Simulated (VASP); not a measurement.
# SnSe2 in VASP: a series of runs

SnSe2 is run at these levels: PBE+D3(BJ); tasks: single point.

All numbers are computed with VASP 6.6.1; they aren't measurements. Logs are shortened: lines on timing, memory, paths and dates and some standing lists are left out, and cuts for length are marked.

## (1) The cell of the first run

The cell holds a slab with vacuum, 3 atoms: a = 3.749 Å, b = 3.749 Å, c = 32.374 Å, α = 90.00°, β = 90.00°, γ = 120.00°.

## (2) Single point, PBE+D3(BJ)

INCAR reads:

```
PREC = Accurate
ENCUT = 400
EDIFF = 1E-6
ISMEAR = 0
SIGMA = 0.02
LREAL = F
LASPH = T
NELM = 120
ALGO = Normal
ISIF = 2
LWAVE = F
LCHARG = T
LDIPOL = T
IDIPOL = 3
DIPOL = 0.5 0.5 0.500
GGA = PE
IVDW = 12
LELF = T
LVHAR = T
LVACPOTAV = T
NBANDS = 20
GGA_COMPAT = F
NELMDL = -8
```

KPOINTS reads:

```
Automatic mesh
0
Gamma
  9 9 1
```

POSCAR reads:

```
SnSe2
1.0
    3.7490000000      0.0000000000      0.0000000000
   -1.8745000000      3.2467292388      0.0000000000
    0.0000000000      0.0000000000     32.3737046298
Se Sn
2 1
Direct
    0.6666666667      0.3333333333      0.4492798239
    0.3333333333      0.6666666667      0.5507201761
    0.0000000000      0.0000000000      0.5000000000
```

Potentials or basis: VASP PAW PBE potentials, release 64 (Se, Sn_d).

Started as:

```
cat potpaw_PBE.64/Se/POTCAR potpaw_PBE.64/Sn_d/POTCAR > POTCAR
mpirun -np 1 vasp_std > vasp.out
```

OUTCAR:

```text
PREC = Accurate
   ENCUT = 400
   EDIFF = 1E-6
   ISMEAR = 0
   LREAL = F
   LASPH = T
   NELM = 120
   ISIF = 2
   GGA = PE
   IVDW = 12
   NELMDL = -8
 IVDW          = 12

 ion  position               nearest neighbor table
   1  0.667  0.333  0.449-   3 2.72   3 2.72   3 2.72
   2  0.333  0.667  0.551-   3 2.72   3 2.72   3 2.72
   3  0.000  0.000  0.500-   1 2.72   2 2.72   1 2.72   2 2.72   1 2.72   2 2.72

  LATTYP: Found a hexagonal cell.
 ALAT       =     3.7490000000
 C/A-ratio  =     8.6352906455

  Lattice vectors:

 A1 = (   3.7490000000,   0.0000000000,   0.0000000000)
 A2 = (  -1.8745000000,   3.2467292388,   0.0000000000)
 A3 = (   0.0000000000,   0.0000000000,  32.3737046298)

Analysis of symmetry for initial positions (statically):
=====================================================================
 Subroutine PRICEL returns:
 Original cell was already a primitive cell.

 Routine SETGRP: Setting up the symmetry group for a
 hexagonal supercell.

 Subroutine GETGRP returns: Found 12 space group operations
 (whereof 12 operations were pure point group operations)
 out of a pool of 24 trial point group operations.

The static configuration has the point symmetry D_3d.

Analysis of symmetry for dynamics (positions and initial velocities):
=====================================================================
 Subroutine PRICEL returns:
 Original cell was already a primitive cell.

 Routine SETGRP: Setting up the symmetry group for a
 hexagonal supercell.

 Subroutine GETGRP returns: Found 12 space group operations
 (whereof 12 operations were pure point group operations)
 out of a pool of 24 trial point group operations.

The dynamic configuration has the point symmetry D_3d.

 Subroutine INISYM returns: Found 12 space group operations
 (whereof 12 operations are pure point group operations),
 and found     1 'primitive' translations

----------------------------------------------------------------------------------------

                                     Primitive cell

  volume of cell :     394.0523

  direct lattice vectors                    reciprocal lattice vectors
     3.749000000  0.000000000  0.000000000     0.266737797  0.154001139  0.000000000
    -1.874500000  3.246729239  0.000000000     0.000000000  0.308002278  0.000000000
     0.000000000  0.000000000 32.373704630     0.000000000  0.000000000  0.030889267

  length of vectors
     3.749000000  3.749000000 32.373704630     0.308002278  0.308002278  0.030889267

  position of ions in fractional coordinates (direct lattice)
     0.666666667  0.333333333  0.449279824
     0.333333333  0.666666667  0.550720176
     0.000000000  0.000000000  0.500000000

  ion indices of the primitive-cell ions
   primitive index   ion index
                 1           1
                 2           2
                 3           3

----------------------------------------------------------------------------------------

 KPOINTS: Automatic mesh

Automatic generation of k-mesh.
 Grid dimensions read from file:
 generate k-points for:    9    9    1

 Generating k-lattice:

  Cartesian coordinates                     Fractional coordinates (reciprocal lattice)
     0.029637533  0.017111238  0.000000000     0.111111111  0.000000000  0.000000000
     0.000000000  0.034222475  0.000000000     0.000000000  0.111111111  0.000000000
     0.000000000  0.000000000  0.030889267     0.000000000  0.000000000  1.000000000

  Length of vectors
     0.034222475  0.034222475  0.030889267

  Shift w.r.t. Gamma in fractional coordinates (k-lattice)
     0.000000000  0.000000000  0.000000000

 Subroutine IBZKPT returns following result:
 ===========================================

 Found     12 irreducible k-points:

 Following reciprocal coordinates:
            Coordinates               Weight
  0.000000  0.000000  0.000000      1.000000
  0.111111 -0.000000  0.000000      6.000000
  0.222222  0.000000  0.000000      6.000000
  0.333333  0.000000  0.000000      6.000000
  0.444444  0.000000  0.000000      6.000000
  0.111111  0.111111  0.000000      6.000000
  0.222222  0.111111  0.000000     12.000000
  0.333333  0.111111  0.000000     12.000000
  0.444444  0.111111  0.000000      6.000000
  0.222222  0.222222  0.000000      6.000000
  0.333333  0.222222  0.000000     12.000000
  0.333333  0.333333  0.000000      2.000000
   k-points           NKPTS =     12   k-points in BZ     NKDIM =     12   number of bands    NBANDS=     20
   number of dos      NEDOS =    301   number of ions     NIONS =      3
   total plane-waves  NPLWV = 124416
   dimension x,y,z NGX =    24 NGY =   24 NGZ =  216
   dimension x,y,z NGXF=    48 NGYF=   48 NGZF=  432
   ions per type =               2   1
   NGX,Y,Z   is equivalent  to a cutoff of  10.64, 10.64, 11.09 a.u.
   NGXF,Y,Z  is equivalent  to a cutoff of  21.29, 21.29, 22.18 a.u.
 SYSTEM =  unknown system
   PREC   = accura    normal or accurate (medium, high low for compatibility)
   ISTART =      0    job   : 0-new  1-cont  2-samecut
   ICHARG =      2    charge: 1-file 2-atom 10-const
   ISPIN  =      1    spin polarized calculation?
   LNONCOLLINEAR =      F non collinear calculations
   LSORBIT =      F    spin-orbit coupling
   LASPH  =      T    aspherical Exc in radial PAW
   ENCUT  =  400.0 eV  29.40 Ry    5.42 a.u.   6.11  6.11 52.79*2*pi/ulx,y,z
   NELM   =    120;   NELMIN=  2; NELMDL= -8     # of ELM steps
   EDIFF  = 0.1E-05   stopping-criterion for ELM
   LREAL  =      F    real-space projection
   EDIFFG = 0.1E-04   stopping-criterion for IOM
   NSW    =      0    number of steps for IOM
   IBRION =     -1    ionic relax: 0-MD 1-quasi-New 2-CG
   NFREE  =      0    steps in history (QN), initial steepest desc. (CG)
   ISIF   =      2    stress and relaxation
   ISYM   =      2    0-nonsym 1-usesym 2-fastsym
   POTIM  = 0.5000    time-step for ionic-motion
   TEBEG  =    0.0;   TEEND  =   0.0 temperature during run
   PSTRESS=    0.0 pullay stress
   NELECT =      26.0000    total number of electrons
   NUPDOWN=      -1.0000    fix difference up-down
   EMIN   =  10.00;   EMAX   =-10.00  energy-range for DOS
   EFERMI =   0.00;   METHOD = LEGACY
   ISMEAR =     0;   SIGMA  =   0.02  broadening in eV -4-tet -1-fermi 0-gaus
   EFERMI_NEDOS =   21; number of points for ismear=-14 and -15
   IALGO  =     38    algorithm
   IMIX   =      4    mixing-type and parameters
     AMIX     =   0.40;   BMIX     =  1.00
     AMIX_MAG =   1.60;   BMIX_MAG =  1.00
  volume/ion in A,a.u.               =     131.35       886.40
  Fermi-wavevector in a.u.,A,eV,Ry     =   0.661528  1.250106  5.954165  0.437619
  Thomas-Fermi vector in A             =   1.734315
   LORBIT       =      0    0 simple, 1 ext, 2 COOP (PROOUT), +10 PAW based schemes
   GGA     = PE    functional components
   LHFCALC =     F    Hartree Fock is set to
   AEXX    =    0.0000 exact exchange contribution
   IVDW    =    12    specifies the selected vdW correction
   LEPSILON=     F    determine dielectric tensor
   LRPA    =     F    only Hartree local field effects (RPA)
 non-spin polarized calculation
 Gauss-broadening in eV      SIGMA  =   0.02
  energy-cutoff  :      400.00
  volume of cell :      394.05
 maximum number of plane-waves:      7212
   NGX = 13   NGY = 13   NGZ =105

 number of electron      26.0000003 magnetization

 dipolmoment           0.000000      0.000000     -0.000000 electrons x Angstroem

 Free energy of the ion-electron system (eV)
  ---------------------------------------------------
  ext. energy  EPLUGINS =         0.00000000
  ---------------------------------------------------
  free energy    TOTEN  =       -11.79954663 eV

  energy without entropy =      -11.79954663  energy(sigma->0) =      -11.79954663

 E-fermi :  -3.6155     XC(G=0):  -2.1926

 val. band max:       -3.7610893950   @ k =   0.1111  -0.0000   0.0000
 cond. band min:      -3.0868609258   @ k =   0.4444   0.0000   0.0000
 fundamental gap:      0.6742284692
 Fermi energy:        -3.6154777916

 k-point     1 :       0.0000    0.0000    0.0000
  band No.  band energies     occupation
      1     -25.0865      2.00000
      2     -25.0865      2.00000
      3     -25.0351      2.00000
      4     -25.0249      2.00000
      5     -25.0249      2.00000
      6     -17.5552      2.00000
[... 12 lines left out ...]
     19       1.5941      0.00000
     20       2.0172      0.00000

 k-point     2 :       0.1111   -0.0000    0.0000
  band No.  band energies     occupation
      1     -25.0908      2.00000
      2     -25.0804      2.00000
      3     -25.0316      2.00000
      4     -25.0292      2.00000
      5     -25.0252      2.00000
      6     -17.4300      2.00000
[... 12 lines left out ...]
     19       1.9208      0.00000
     20       2.2188      0.00000

 k-point     3 :       0.2222    0.0000    0.0000
  band No.  band energies     occupation
      1     -25.1041      2.00000
      2     -25.0663      2.00000
      3     -25.0406      2.00000
      4     -25.0248      2.00000
      5     -25.0199      2.00000
      6     -17.0716      2.00000
[... 12 lines left out ...]
     19       2.5256      0.00000
     20       2.7350      0.00000

 k-point     4 :       0.3333    0.0000    0.0000
  band No.  band energies     occupation
      1     -25.1216      2.00000
      2     -25.0548      2.00000
      3     -25.0507      2.00000
      4     -25.0196      2.00000
      5     -25.0067      2.00000
      6     -16.5480      2.00000
[... 12 lines left out ...]
     19       2.9372      0.00000
     20       3.3323      0.00000

 k-point     5 :       0.4444    0.0000    0.0000
  band No.  band energies     occupation
      1     -25.1340      2.00000
      2     -25.0566      2.00000
      3     -25.0512      2.00000
      4     -25.0122      2.00000
      5     -24.9980      2.00000
      6     -16.0452      2.00000
[... 12 lines left out ...]
     19       3.9577      0.00000
     20       4.4047      0.00000

 k-point     6 :       0.1111    0.1111    0.0000
  band No.  band energies     occupation
      1     -25.0978      2.00000
      2     -25.0725      2.00000
      3     -25.0364      2.00000
      4     -25.0276      2.00000
      5     -25.0218      2.00000
      6     -17.1877      2.00000
[... 12 lines left out ...]
     19       2.3231      0.00000
     20       2.5915      0.00000

 k-point     7 :       0.2222    0.1111    0.0000
  band No.  band energies     occupation
      1     -25.1104      2.00000
      2     -25.0633      2.00000
      3     -25.0448      2.00000
      4     -25.0261      2.00000
      5     -25.0097      2.00000
      6     -16.7421      2.00000
[... 12 lines left out ...]
     19       2.9168      0.00000
     20       3.0650      0.00000

 k-point     8 :       0.3333    0.1111    0.0000
  band No.  band energies     occupation
      1     -25.1236      2.00000
      2     -25.0583      2.00000
      3     -25.0513      2.00000
      4     -25.0192      2.00000
      5     -25.0002      2.00000
      6     -16.2065      2.00000
[... 12 lines left out ...]
     19       3.5604      0.00000
     20       3.9729      0.00000

 k-point     9 :       0.4444    0.1111    0.0000
  band No.  band energies     occupation
      1     -25.1291      2.00000
      2     -25.0573      2.00000
      3     -25.0539      2.00000
      4     -25.0143      2.00000
      5     -24.9973      2.00000
      6     -15.8856      2.00000
[... 12 lines left out ...]
     19       4.6754      0.00000
     20       4.7923      0.00000

 k-point    10 :       0.2222    0.2222    0.0000
  band No.  band energies     occupation
      1     -25.1126      2.00000
      2     -25.0675      2.00000
      3     -25.0452      2.00000
      4     -25.0269      2.00000
      5     -25.0007      2.00000
      6     -16.2706      2.00000
[... 12 lines left out ...]
     19       3.4164      0.00000
     20       3.8886      0.00000

 k-point    11 :       0.3333    0.2222    0.0000
  band No.  band energies     occupation
      1     -25.1126      2.00000
      2     -25.0728      2.00000
      3     -25.0445      2.00000
      4     -25.0238      2.00000
      5     -24.9984      2.00000
      6     -15.8262      2.00000
[... 12 lines left out ...]
     19       4.4219      0.00000
     20       4.7147      0.00000

 k-point    12 :       0.3333    0.3333    0.0000
  band No.  band energies     occupation
      1     -25.0933      2.00000
      2     -25.0933      2.00000
      3     -25.0331      2.00000
      4     -25.0331      2.00000
      5     -24.9993      2.00000
      6     -15.5582      2.00000
[... 12 lines left out ...]
     19       5.0144      0.00000
     20       5.0216      0.00000

------------------------ aborting loop because EDIFF is reached ----------------------------------------

 vacuum level on the upper side and lower side of the slab       (xc-potential included)        -0.116        -0.116

 Edisp (eV)   -0.78268

 E8    (eV) :    -0.3651

  FORCE on cell =-STRESS in cart. coord.  units (eV):
  Direction    XX          YY          ZZ          XY          YZ          ZX
  --------------------------------------------------------------------------------------
  -------------------------------------------------------------------------------------
  Total       1.10248     1.10248    -0.56122    -0.00000     0.00000     0.00000
  in kB       4.48255     4.48255    -2.28184    -0.00000     0.00000     0.00000
  external pressure =        2.23 kB  Pullay stress =        0.00 kB

 VOLUME and BASIS-vectors are now :
 -----------------------------------------------------------------------------
  energy-cutoff  :      400.00
  volume of cell :      394.05
      direct lattice vectors                 reciprocal lattice vectors
     3.749000000  0.000000000  0.000000000     0.266737797  0.154001139  0.000000000
    -1.874500000  3.246729239  0.000000000     0.000000000  0.308002278  0.000000000
     0.000000000  0.000000000 32.373704630     0.000000000  0.000000000  0.030889267

 POSITION                                       TOTAL-FORCE (eV/Angst)
 -----------------------------------------------------------------------------------
      1.87450      1.08224     14.54485         0.000000      0.000000      0.162617
     -0.00000      2.16449     17.82885         0.000000     -0.000000     -0.162617
      0.00000      0.00000     16.18685        -0.000000      0.000000      0.000000
 -----------------------------------------------------------------------------------
    total drift:                                0.000000      0.000000      0.000000

  FREE ENERGIE OF THE ION-ELECTRON SYSTEM (eV)
  ---------------------------------------------------
  free  energy   TOTEN  =       -12.5822307349 eV

  energy  without entropy=      -12.5822307349  energy(sigma->0) =      -12.58223073

 vacuum level on the upper side and lower side of the slab         1.951         1.951
```

Wall time 3 min (1 thread of Intel Xeon 8481C, shared host); peak memory 0.37 GiB.

What came out:

```
Free energy                            : -12.5822 eV
Largest force                          : 0.163 eV/Å
Band gap on the k mesh                 : 0.67 eV (least direct gap 1.11 eV)
Dispersion energy per atom             : -0.261 eV
Ionisation potential of the upper face : 5.71 eV
```

Forces on the atoms (eV/Å):
```
Se   0.000  0.000  0.163
Se   0.000  0.000 -0.163
Sn   0.000  0.000  0.000
```

Caveat: semilocal functionals underestimate gaps, and a narrow one can read as zero; spin-orbit coupling is left out, which moves the levels of the heavy elements.

## (3) Single point, PBE+D3(BJ)

INCAR reads:

```
SYSTEM = SnSe2
  ALGO = Normal
  DIPOL = 0.5 0.5 0.500
  EDIFF = 1E-6
  ENCUT = 400
  GGA = PE
  GGA_COMPAT = .FALSE.
  IDIPOL = 3
  ISIF = 2
  ISMEAR = 0
  IVDW = 12
  LASPH = .TRUE.
  LCHARG = .TRUE.
  LDIPOL = .TRUE.
  LELF = .TRUE.
  LREAL = .FALSE.
  LVACPOTAV = .TRUE.
  LVHAR = .TRUE.
  LWAVE = .FALSE.
  NBANDS = 20
  NELM = 120
  NELMDL = -8
  PREC = Accurate
  SIGMA = 0.02
```

KPOINTS reads:

```
k-points
0
G
  9 9 1
  0 0 0
```

POSCAR reads:

```
SnSe2
1.0
    3.7490000000      0.0000000000      0.0000000000
   -1.8745000000      3.2467292388      0.0000000000
    0.0000000000      0.0000000000     32.3737046298
Se Sn
2 1
Direct
    0.6666666667      0.3333333333      0.4531409822
    0.3333333333      0.6666666667      0.5468590178
    0.0000000000      0.0000000000      0.5000000000
```

Potentials or basis: VASP PAW PBE potentials, release 64 (Se, Sn_d).

Started as:

```
cat potpaw_PBE.64/Se/POTCAR potpaw_PBE.64/Sn_d/POTCAR > POTCAR
mpirun -np 1 vasp_std > vasp.out
```

Wall time 3.2 min (1 thread of Intel Xeon 8481C, shared host); peak memory 0.37 GiB.

The run converged. Its results:

* Free energy: -12.4558 eV
* Largest force: 1.216 eV/Å
* Band gap on the k mesh: 1.05 eV (least direct gap 1.37 eV)
* Dispersion energy per atom: -0.268 eV
* Ionisation potential of the upper face: 6.02 eV

Forces on the atoms (eV/Å):
```
Se   0.000  0.000 -1.216
Se   0.000  0.000  1.216
Sn   0.000  0.000  0.000
```

Levels at points of the mesh, in eV from the valence-band top:
```tsv
k point	band 9	band 10	band 11	band 12	band 13	band 14	band 15	band 16	band 17	band 18
(0.00, 0.00, 0.00)	-1.10	-0.57	-0.57	-0.11	-0.11	1.97	3.18	4.78	4.78	5.60
```

Caveat: spin-orbit coupling is left out, which moves the levels of the heavy elements.

## (4) Single point, PBE+D3(BJ)

INCAR reads:

```
  PREC = Accurate
  ENCUT = 400
  EDIFF = 1E-6
  ISMEAR = -4
  SIGMA = 0.02
  LREAL = False
  LASPH = True
  NELM = 120
  ALGO = Normal
  ISIF = 2
  LWAVE = False
  LCHARG = False
  LDIPOL = True
  IDIPOL = 3
  DIPOL = 0.5 0.5 0.500
  GGA = PE
  IVDW = 12
  NBANDS = 20
  GGA_COMPAT = False
  NELMDL = -8
```

KPOINTS reads:

```
Automatic mesh
0
Gamma
  9 9 1
```

POSCAR reads:

```
SnSe2
1.0
    3.7490000000      0.0000000000      0.0000000000
   -1.8745000000      3.2467292388      0.0000000000
    0.0000000000      0.0000000000     32.3737046298
Se Sn
2 1
Direct
    0.6666666667      0.3333333333      0.4492798239
    0.3333333333      0.6666666667      0.5507201761
    0.0000000000      0.0000000000      0.5000000000
```

Started as:

```
cat potpaw_PBE.64/Se/POTCAR potpaw_PBE.64/Sn_d/POTCAR > POTCAR
mpirun -np 1 vasp_std > vasp.out
```

Wall time 2.2 min (1 thread of Intel Xeon 8481C, shared host); peak memory 0.38 GiB.

It converged, with:

| Property | Result |
| --- | --- |
| Free energy | -12.5822 eV |
| Largest force | 0.163 eV/Å |
| Band gap on the k mesh | 0.67 eV (least direct gap 1.11 eV) |
| Dispersion energy per atom | -0.261 eV |

Forces in eV/Å, atoms in the order of the input:
```
Se   0.000  0.000  0.163
Se   0.000  0.000 -0.163
Sn   0.000  0.000  0.000
```

Levels at points of the mesh, in eV from the valence-band top:
| k point | band 9 | band 10 | band 11 | band 12 | band 13 | band 14 | band 15 | band 16 | band 17 | band 18 |
| --- | --- | --- | --- | --- | --- | --- | --- | --- | --- | --- |
| (0.00, 0.00, 0.00) | -1.61 | -0.42 | -0.42 | -0.04 | -0.04 | 1.65 | 3.25 | 4.69 | 4.69 | 5.35 |

Caveat: semilocal functionals underestimate gaps, and a narrow one can read as zero; spin-orbit coupling is left out, which moves the levels of the heavy elements.

(Continued in part 2 of 2.)
